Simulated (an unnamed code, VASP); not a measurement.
**C: VASP beside the unnamed code**

INCAR

```
SYSTEM = C
ALGO = Normal ; EDIFF = 1E-6
ENCUT = 910 ; GGA = CA
GGA_COMPAT = .False. ; ISIF = 2
ISMEAR = 0 ; LASPH = .True.
LCHARG = .False. ; LREAL = .False.
LWAVE = .False. ; NBANDS = 11
NELM = 120 ; PREC = Accurate
SIGMA = 0.05
```

File KPOINTS:

```
k-points
0
Gamma
  12 12 12
  0 0 0
```

The input POSCAR:

```
C
1.0
    0.0000000000      1.8373835591      1.7091341867
    1.8373835591      0.0000000000      1.7091341867
    1.8373835591      1.8373835591      0.0000000000
C
2
Direct
    0.5000000000      0.5000000000      0.5000000000
    0.7500000000      0.7500000000      0.7500000000
```

Input for the unnamed code:

```yaml
crystal:
  lattice:
    - [0.0, 1.8373835591, 1.7091341867]
    - [1.8373835591, 0.0, 1.7091341867]
    - [1.8373835591, 1.8373835591, 0.0]
  atoms:
    - { symbol: C, position: [0.5, 0.5, 0.5] }
    - { symbol: C, position: [0.75, 0.75, 0.75] }
basis:
  ecutwfc: 520.0
kpoints:
  mp_grid: { grid: [12, 12, 12] }
hamiltonian:
  xc: lda
  pseudopotentials: { kind: paw, paw: { folder: soft_1 } }
scf:
  occupations: { method: gaussian, width: 0.05 }
output:
  forces: true
  stress: true
  eigenvalues: true
```

Alike in both runs: task single point; functional LDA; k mesh 12 × 12 × 12; occupations gaussian, width 0.05 eV; no spin polarisation.

```csv
,VASP,unnamed code
version,VASP 6.6.1,unnamed code
potentials or method,"VASP PAW LDA potentials, release 64 (C_h), cutoff 910 eV","scalar-relativistic, plane waves, PAW"
valence electrons in the cell,8,8
```

```csv
,VASP,unnamed code,unnamed code less VASP
gap on the k mesh at the Fermi level (eV),2.34,2.34,+0.005
least direct gap on the mesh (eV),4.30,4.30,-0.002
```

LDA's correlation is that of Perdew and Zunger in VASP and of Perdew and Wang (1992) in the unnamed code.

Noted on VASP's run: the cutoff is short for stress, so the pressure is rough.

Run times:

|  | VASP | unnamed code |
| --- | --- | --- |
| wall time | not given | 1.3 s |
| run on | 1 core | 1 thread |
| processor | Intel Xeon Platinum 8375C (Ice Lake) | Arm Neoverse V2 |
| launch command | `mpirun -np 1 vasp_std > vasp.out` | `dft run input.yaml --threads 1 --pin off --max-ram 2048MiB --backend cpu --events-out ev --progress --plain --runs-dir out` |

Each run was timed once on a host shared with other jobs, which can slow it. A run may also have computed things that aren't shown. The unnamed code was a development build.
